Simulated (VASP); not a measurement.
AgCNO, 8 atoms in the cell. Symmetry: P2_1/m, No. 11, monoclinic system. Conventional cell: a = 3.237 Å, b = 6.104 Å, c = 5.810 Å, α = 90.00°, β = 93.67°, γ = 90.00°. Ag (site symmetry -1) has 2 N at 2.05 Å within 2.7 Å. Within 1.6 Å of C (site symmetry m) lie 1 O at 1.19 Å and 1 N at 1.21 Å. N (site symmetry m) has 1 C at 1.21 Å within 1.6 Å. Within 1.6 Å of O (site symmetry m) lie 1 C at 1.19 Å. 

```yaml
Program: VASP 6.6.1
Task: single point
Functional: PBEsol
Dispersion: D4
Potentials_or_basis: VASP PAW PBE potentials, release 64 (Ag, C, N, O)
Cutoff: 600 eV
k_mesh: 4 × 3 × 3
Occupations: gaussian, width 0.01 eV
Spin: no spin polarisation
Dipole_correction: no
Further_INCAR_settings: ALGO = Normal; EDIFF = 1e-06; NBANDS = 36
```

Potentials or basis: VASP PAW PBE potentials, release 64 (Ag, C, N, O).

Run with:

```console
$ cat potpaw_PBE.64/Ag/POTCAR potpaw_PBE.64/C/POTCAR potpaw_PBE.64/N/POTCAR potpaw_PBE.64/O/POTCAR > POTCAR
$ mpirun -np 1 vasp_std > vasp.out
```

Hardware: 1 thread of Intel Xeon 8481C (shared host).

**Question.** Estimate the wall time of this run.

**Answer.** It took 2.4 min on 1 thread of Intel Xeon 8481C, with other jobs on the host, peak memory 0.28 GiB. Counts: scf iterations 16, k points 14.
